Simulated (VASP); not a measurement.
# Bi (Im-3m) in VASP: a series of runs

Bi is run at these levels: LDA; tasks: single point.

All numbers are computed with VASP 6.6.1; they aren't measurements. Logs are shortened: lines on timing, memory, paths and dates and some standing lists are left out, and cuts for length are marked.

## (1) The cell of the first run

Symmetry: Im-3m, No. 229, cubic system. Conventional cell: a = 3.963 Å, b = 3.963 Å, c = 3.963 Å, α = 90.00°, β = 90.00°, γ = 90.00°. Bi (site symmetry m-3m) has 14 Bi at 3.43 to 3.96 Å within 4.5 Å.

This isn't the form of Bi at room conditions, which is rhombohedral.

## (2) Single point, LDA

INCAR

```
PREC = Accurate
ENCUT = 500
EDIFF = 1E-6
ISMEAR = 0
SIGMA = 0.1
LREAL = False
LASPH = True
NELM = 120
ALGO = Normal
ISIF = 2
LWAVE = False
LCHARG = False
GGA = CA
NBANDS = 14
GGA_COMPAT = False
```

KPOINTS

```
Automatic mesh
0
Gamma
  6 6 6
```

POSCAR

```
Bi
1.0
   -1.9814305318      1.9814305318      1.9814305318
    1.9814305318     -1.9814305318      1.9814305318
    1.9814305318      1.9814305318     -1.9814305318
Bi
1
Direct
    0.0000000000      0.0000000000      0.0000000000
```

Potentials or basis: VASP PAW LDA potentials, release 64 (Bi_d).

Launch:

```
$ cat potpaw_LDA.64/Bi_d/POTCAR > POTCAR
$ mpirun -np 1 vasp_std > vasp.out
```

OUTCAR:

```text
PREC = Accurate
   ENCUT = 500
   EDIFF = 1E-6
   ISMEAR = 0
   LREAL = False
   LASPH = True
   NELM = 120
   ISIF = 2
   GGA = CA

 ion  position               nearest neighbor table
   1  0.000  0.000  0.000-

  LATTYP: Found a body centered cubic cell.
 ALAT       =     3.9628610636

  Lattice vectors:

 A1 = (  -1.9814305318,   1.9814305318,   1.9814305318)
 A2 = (   1.9814305318,  -1.9814305318,   1.9814305318)
 A3 = (   1.9814305318,   1.9814305318,  -1.9814305318)

Analysis of symmetry for initial positions (statically):
=====================================================================
 Subroutine PRICEL returns:
 Original cell was already a primitive cell.

 Routine SETGRP: Setting up the symmetry group for a
 body centered cubic supercell.

 Subroutine GETGRP returns: Found 48 space group operations
 (whereof 48 operations were pure point group operations)
 out of a pool of 48 trial point group operations.

The static configuration has the point symmetry O_h .

Analysis of symmetry for dynamics (positions and initial velocities):
=====================================================================
 Subroutine PRICEL returns:
 Original cell was already a primitive cell.

 Routine SETGRP: Setting up the symmetry group for a
 body centered cubic supercell.

 Subroutine GETGRP returns: Found 48 space group operations
 (whereof 48 operations were pure point group operations)
 out of a pool of 48 trial point group operations.

The dynamic configuration has the point symmetry O_h .

 Subroutine INISYM returns: Found 48 space group operations
 (whereof 48 operations are pure point group operations),
 and found     1 'primitive' translations

----------------------------------------------------------------------------------------

                                     Primitive cell

  volume of cell :      31.1169

  direct lattice vectors                    reciprocal lattice vectors
    -1.981430532  1.981430532  1.981430532     0.000000000  0.252342937  0.252342937
     1.981430532 -1.981430532  1.981430532     0.252342937  0.000000000  0.252342937
     1.981430532  1.981430532 -1.981430532     0.252342937  0.252342937  0.000000000

  length of vectors
     3.431938353  3.431938353  3.431938353     0.356866804  0.356866804  0.356866804

  position of ions in fractional coordinates (direct lattice)
     0.000000000  0.000000000  0.000000000

[... 73 lines left out ...]
   ISYM   =      2    0-nonsym 1-usesym 2-fastsym
   POTIM  = 0.5000    time-step for ionic-motion
   TEBEG  =    0.0;   TEEND  =   0.0 temperature during run
   PSTRESS=    0.0 pullay stress
   NELECT =      15.0000    total number of electrons
   NUPDOWN=      -1.0000    fix difference up-down
   EMIN   =  10.00;   EMAX   =-10.00  energy-range for DOS
   EFERMI =   0.00;   METHOD = LEGACY
   ISMEAR =     0;   SIGMA  =   0.10  broadening in eV -4-tet -1-fermi 0-gaus
   EFERMI_NEDOS =   21; number of points for ismear=-14 and -15
   IALGO  =     38    algorithm
   IMIX   =      4    mixing-type and parameters
     AMIX     =   0.40;   BMIX     =  1.00
     AMIX_MAG =   1.60;   BMIX_MAG =  1.00
  volume/ion in A,a.u.               =      31.12       209.99
  Fermi-wavevector in a.u.,A,eV,Ry     =   1.283630  2.425708 22.418388  1.647705
  Thomas-Fermi vector in A             =   2.415871
   LORBIT       =      0    0 simple, 1 ext, 2 COOP (PROOUT), +10 PAW based schemes
   GGA     = CA    functional components
   LHFCALC =     F    Hartree Fock is set to
   AEXX    =    0.0000 exact exchange contribution
   IVDW    =     0    specifies the selected vdW correction
   LEPSILON=     F    determine dielectric tensor
   LRPA    =     F    only Hartree local field effects (RPA)
 non-spin polarized calculation
 Gauss-broadening in eV      SIGMA  =   0.10
  energy-cutoff  :      500.00
  volume of cell :       31.12
 maximum number of plane-waves:       798
 NGX is ok and might be reduce to    28

 number of electron      14.9999994 magnetization

 Free energy of the ion-electron system (eV)
  ---------------------------------------------------
  ext. energy  EPLUGINS =         0.00000000
  ---------------------------------------------------
  free energy    TOTEN  =        -4.43197757 eV

  energy without entropy =       -4.41954849  energy(sigma->0) =       -4.42576303

 E-fermi :   7.3518     XC(G=0): -10.5298

 val. band max:        7.3168511226   @ k =   0.3333   0.1667   0.1667
 cond. band min:       7.8035566253   @ k =   0.1667   0.1667   0.1667
 fundamental gap:      0.4867055027
 Fermi energy:         7.3517829553

 k-point     1 :       0.0000    0.0000    0.0000
  band No.  band energies     occupation
      1     -15.2917      2.00000
      2     -15.2917      2.00000
      3     -15.2917      2.00000
      4     -15.1608      2.00000
      5     -15.1608      2.00000
      6      -5.8564      2.00000
      7      12.7234      0.00000
      8      12.7234      0.00000
      9      12.7234      0.00000
     10      16.9046      0.00000
     11      18.1966      0.00000
     12      18.1966      0.00000
     13      18.1966      0.00000
     14      19.3929      0.00000
[... 241 lines left out ...]
      1     -15.3018      2.00000
      2     -15.3018      2.00000
      3     -15.0972      2.00000
      4     -15.0972      2.00000
      5     -15.0972      2.00000
      6      -0.7212      2.00000
      7       5.8568      2.00000
      8       5.8568      2.00000
      9       5.8568      2.00000
     10      11.2750      0.00000
     11      11.2750      0.00000
     12      23.0091      0.00000
     13      25.2892      0.00000
     14      25.2892      0.00000

------------------------ aborting loop because EDIFF is reached ----------------------------------------

  FORCE on cell =-STRESS in cart. coord.  units (eV):
  Direction    XX          YY          ZZ          XY          YZ          ZX
  --------------------------------------------------------------------------------------
  -------------------------------------------------------------------------------------
  Total       -0.5759908     -0.5759908     -0.5759908     -0.0000000     -0.0000000      0.0000000
  in kB      -29.6571633    -29.6571633    -29.6571633     -0.0000000     -0.0000000      0.0000000
  external PRESSURE =     -29.6571633 kB  Pullay stress =       0.0000000 kB

 VOLUME and BASIS-vectors are now :
 -----------------------------------------------------------------------------
  energy-cutoff  :      500.00
  volume of cell :       31.12
      direct lattice vectors                 reciprocal lattice vectors
    -1.981430532  1.981430532  1.981430532     0.000000000  0.252342937  0.252342937
     1.981430532 -1.981430532  1.981430532     0.252342937  0.000000000  0.252342937
     1.981430532  1.981430532 -1.981430532     0.252342937  0.252342937  0.000000000

 POSITION                                       TOTAL-FORCE (eV/Angst)
 -----------------------------------------------------------------------------------
      0.00000      0.00000      0.00000         0.000000      0.000000     -0.000000
 -----------------------------------------------------------------------------------
    total drift:                               -0.000000     -0.000000     -0.000000

  FREE ENERGIE OF THE ION-ELECTRON SYSTEM (eV)
  ---------------------------------------------------
  free  energy   TOTEN  =        -4.4319775694 eV

  energy  without entropy=       -4.4195484863  energy(sigma->0) =       -4.42576303
```

OSZICAR:

```text
N       E                     dE             d eps       ncg     rms          rms(c)
DAV:   1     0.116400884667E+03    0.11640E+03   -0.76784E+03   454   0.120E+03
DAV:   2     0.218317403639E+01   -0.11422E+03   -0.11039E+03   490   0.331E+02
DAV:   3    -0.429367263536E+01   -0.64768E+01   -0.64359E+01   574   0.788E+01
DAV:   4    -0.443437034858E+01   -0.14070E+00   -0.14062E+00   556   0.126E+01
DAV:   5    -0.444038527376E+01   -0.60149E-02   -0.60146E-02   652   0.242E+00    0.464E-01
DAV:   6    -0.443394893960E+01    0.64363E-02   -0.79794E-03   590   0.123E+00    0.268E-01
DAV:   7    -0.443205631156E+01    0.18926E-02   -0.46316E-03   586   0.921E-01    0.748E-02
DAV:   8    -0.443197815114E+01    0.78160E-04   -0.42497E-04   600   0.320E-01    0.990E-03
DAV:   9    -0.443197756936E+01    0.58178E-06   -0.99024E-06   626   0.407E-02
   1 F= -.44319776E+01 E0= -.44257630E+01  d E =-.124291E-01
```

Run time: 7.1 s. Hardware: 1 thread of Intel Xeon 8481C, shared host; peak memory 0.14 GiB.

What came out:

* Free energy: -4.4320 eV
* Pressure: -3.0 GPa
* Band gap on the k mesh: zero (an odd number of electrons rules out a gap without spin polarisation)

Caveat: the k points lie up to 0.37 Å⁻¹ apart, too coarse for converged energies and pressures of a metal; spin-orbit coupling is left out, which moves the levels of the heavy elements.

(Part 1 of 2 ends here.)

The gap in the log of VASP goes by the Fermi energy; the results here count the filled bands.